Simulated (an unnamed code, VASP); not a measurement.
Two plane-wave programs on TiW2N3

```xyz
6
Lattice="2.8787 0.0000 0.0000 -1.4394 2.4930 0.0000 0.0000 0.0000 8.4728" Properties=species:S:1:pos:R:3 pbc="T T T"
Ti    0.0000    1.6620    0.0000
W     0.0000    1.6620    2.8001
W     0.0000    1.6620    5.6727
N     0.0000    0.0000    7.0278
N     0.0000    0.0000    1.4449
N     0.0000    0.0000    4.2364
```

Alike in both runs: functional PBE; k mesh 18 × 18 × 6; occupations gaussian, width 0.1 eV; no spin polarisation.

The unnamed code relaxed the structure, and its values are those at the end. VASP's run is a single point on that final structure, the one shown.

|  | VASP | unnamed code |
| --- | --- | --- |
| version | VASP 6.6.1 | unnamed code |
| potentials or method | VASP PAW PBE potentials, release 64 (Ti_sv, W_sv, N) | scalar-relativistic, plane waves, PAW |
| plane-wave cutoff (eV) | 600 | 420 |
| valence electrons in the cell | 55 | 55 |

```csv
,VASP,unnamed code,unnamed code less VASP
gap on the k mesh at the Fermi level (eV),none,none,-
pressure (GPa),1.1,0.0,-1.10
rms of the force components (eV/Å),0.020,0.002,-0.0190
```

A gap of «none» marks a metal or a gap that the smearing closes. The functional is the same, so the differences come from potentials, cutoffs and numerics.

Spin-orbit coupling is off throughout.

Time and hardware:

|  | unnamed code | VASP |
| --- | --- | --- |
| wall time | 255 s | not given |
| run on | 1 thread | 1 core |
| processor | Intel Xeon at 2.5 GHz (Skylake/Cascade Lake) | virtual AMD Turin |
| launch command | `dft run input.yaml --threads 1 --pin off --max-ram 2560MiB --backend cpu --events-out ev --progress --plain --runs-dir out` | `mpirun -np 1 vasp_std > vasp.out` |

Each time is that of a single run on a host shared with other jobs, which can slow it. The unnamed code's time covers its whole relaxation, of 4 steps. The unnamed code was a development build. These times show the scale of the cost.
